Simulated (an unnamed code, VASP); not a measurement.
## One calculation of Ca2H5, two programs

```
Ca H
1.0
     3.96865    0.00000    0.00000
     0.00000    3.99067    0.00000
    -1.87919    0.00000    6.74523
Ca H
2 5
Direct
  0.14953 0.00000 0.79131
  0.85047 0.00000 0.20869
  0.16212 0.50000 0.79833
  0.83788 0.50000 0.20167
  0.68976 0.00000 0.87062
  0.31024 0.00000 0.12938
  0.00000 0.00000 0.50000
```

Change from the starting cell: species swapped into the Ta2O5 type (P2/m, No. 10).

Alike in both runs: task relaxation of cell and atoms; functional PBE; k mesh 4 × 4 × 4; occupations gaussian, width 0.1 eV; no spin polarisation.

```csv
,VASP,unnamed code
version,VASP 6.6.1,unnamed code
potentials or method,"VASP PAW PBE potentials, release 64 (Ca_sv, H), cutoff 600 eV","scalar-relativistic, plane waves, PAW"
valence electrons in the cell,25,25
```

|  | VASP | unnamed code | unnamed code less VASP |
| --- | --- | --- | --- |
| gap on the k mesh at the Fermi level, each at its own relaxed structure (eV) | none | none | - |
| relaxed volume (Å³/atom) | 19.82 | 19.27 | -0.548 |
| relaxed length of the cell vector where the two differ most in proportion (Å) | 7.631 | 7.300 | -0.3310 |

A gap of «none» marks a metal or a gap that the smearing closes.

The k mesh is coarse, so the values compare programs but aren't converged. Noted on VASP's run: the volume moved by over 15 %.

How long it took:

- unnamed code: 59 s of wall time on 1 thread of an Intel Xeon Platinum 8488C (Sapphire Rapids), started by `dft run input.yaml --threads 1 --pin off --max-ram 2560MiB --backend cpu --events-out ev --progress --plain --runs-dir out`.

Each run was timed once on a host shared with other jobs, which can slow it. The unnamed code's time covers its whole relaxation, of 21 steps. The unnamed code was a development build.
